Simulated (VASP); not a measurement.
Here is a VASP 6.6.1 calculation.

INCAR

```
SYSTEM = LiBe
PREC     = Accurate       ! precision mode
ENCUT    = 520            ! plane-wave cutoff, eV
EDIFF    = 1E-7           ! SCF threshold, eV
ISMEAR   = -1             ! smearing method
SIGMA    = 0.1            ! smearing width, eV
LREAL    = .FALSE.        ! projectors in reciprocal space
LASPH    = .TRUE.         ! aspherical terms in the spheres
NELM     = 80             ! most SCF steps
ALGO     = Normal         ! electronic algorithm
ISIF     = 2              ! what is computed and relaxed
LWAVE    = .FALSE.        ! write WAVECAR
LCHARG   = .FALSE.        ! write CHGCAR
GGA      = PE             ! functional
NBANDS   = 10             ! bands
```

Contents of KPOINTS:

```
regular mesh
0
G
  18 18 13
  0 0 0
```

The input POSCAR:

```
LiBe
1.0
    2.0720886353      0.0000000000      0.0000000000
    0.0000000000      2.0720886353      0.0000000000
    0.0000000000      0.0000000000      3.6890861847
Li Be
1 1
Direct
    0.0000000000      0.0000000000      0.0000000000
    0.5000000000      0.5000000000      0.5000000000
```

Potentials or basis: VASP PAW PBE potentials, release 64 (Li_sv, Be).

Run with:

```console
$ cat potpaw_PBE.64/Li_sv/POTCAR potpaw_PBE.64/Be/POTCAR > POTCAR
$ mpirun -np 1 vasp_std > vasp.out
```

(1) Predict the band gap on the k mesh.

## Answers

(1) zero (an odd number of electrons rules out a gap without spin polarisation).

The PBE single point behind this (2 atoms in its input) took 17 s of wall time on one MPI rank of Intel Xeon 8481C. The host was shared with other jobs.
